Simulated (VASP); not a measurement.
A run of VASP 6.6.1 is set up as follows.

The input INCAR:

```
SYSTEM = Si
  ALGO = Normal
  EDIFF = 1E-6
  ENCUT = 520
  GGA = RP
  ISIF = 2
  ISMEAR = -1
  LASPH = .True.
  LCHARG = .False.
  LREAL = .False.
  LWAVE = .False.
  NBANDS = 11
  NELM = 60
  PREC = Accurate
  SIGMA = 0.1
```

The input KPOINTS:

```
k-points
0
Gamma
  15 15 10
  0 0 0
```

Contents of POSCAR:

```
Si
1.0
   -2.4739148403      2.4750329664      1.3712526872
    2.4750329664     -2.4739148403      1.3712526872
    2.4765791697      2.4765791697     -1.3692048373
Si
2
Direct
    0.9999999129      0.0000000871      0.0000000000
    0.7500000871      0.2499999129      0.5000000000
```

Potentials or basis: VASP PAW PBE potentials, release 64 (Si).

The run is started by

```console
$ cat potpaw_PBE.64/Si/POTCAR > POTCAR
$ mpirun -np 1 vasp_std > vasp.out
```

Estimate the pressure.

-7.0 GPa.

Estimate the band gap on the k mesh.

zero (bands 4 and 5 overlap by 5.85 eV).

Stress tensor (GPa, compression positive):
```
-7.29 -0.24  0.02
-0.24 -7.29  0.02
 0.02  0.02 -6.44
```

Caveat: the cell stands under tension; the PAW data sets were made with another functional, which shifts forces and pressure a little.

A run of the RPBE single point behind this (2 atoms in its input) took 71 s of wall time on one MPI rank of Intel Xeon 6975P-C (Granite Rapids). The host was shared with other jobs, which can slow a run.
